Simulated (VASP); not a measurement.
A run of VASP 6.6.1:

File INCAR:

```
ALGO = Normal ; EDIFF = 1E-7
ENCUT = 520 ; GGA = PS
ISIF = 2 ; ISMEAR = 0
LASPH = T ; LCHARG = F
LREAL = F ; LWAVE = F
NBANDS = 60 ; NELM = 100
PREC = Accurate ; SIGMA = 0.02
```

The input KPOINTS:

```
k-points
0
Gamma
  4 6 6
```

Contents of POSCAR:

```
ZrO2
1.0
    5.2834025400      0.0000000000      0.0000000000
    0.0000000000      5.0746664800      0.0000000000
    0.0000000000      0.0000000000      5.1011080300
Zr O
4 8
Direct
    0.0309370586      0.7336523584      0.7491531836
    0.5309370586      0.2663476416      0.7491531836
    0.9690629414      0.2663476416      0.2491531836
    0.4690629414      0.7336523584      0.2491531836
    0.2284926799      0.4644427177      0.5016421687
    0.3647411618      0.9335046969      0.6052056377
    0.8647411618      0.0664953031      0.6052056377
    0.7284926799      0.5355572823      0.5016421687
    0.1352588382      0.9335046969      0.1052056377
    0.7715073201      0.5355572823      0.0016421687
    0.6352588382      0.0664953031      0.1052056377
    0.2715073201      0.4644427177      0.0016421687
```

Potentials or basis: VASP PAW PBE potentials, release 64 (Zr_sv, O).

The run is started by

```console
$ cat potpaw_PBE.64/Zr_sv/POTCAR potpaw_PBE.64/O/POTCAR > POTCAR
$ mpirun -np 1 vasp_std > vasp.out
```

Hardware: 1 thread of Intel(R) Xeon(R) 6975P-C (Granite Rapids), with other jobs on the host.

Estimate the wall time of this run.

Run time: 3.7 min on 1 thread of Intel(R) Xeon(R) 6975P-C (Granite Rapids) (shared host), peak memory 0.4 GiB. Counts: scf iterations 17, k points 48.
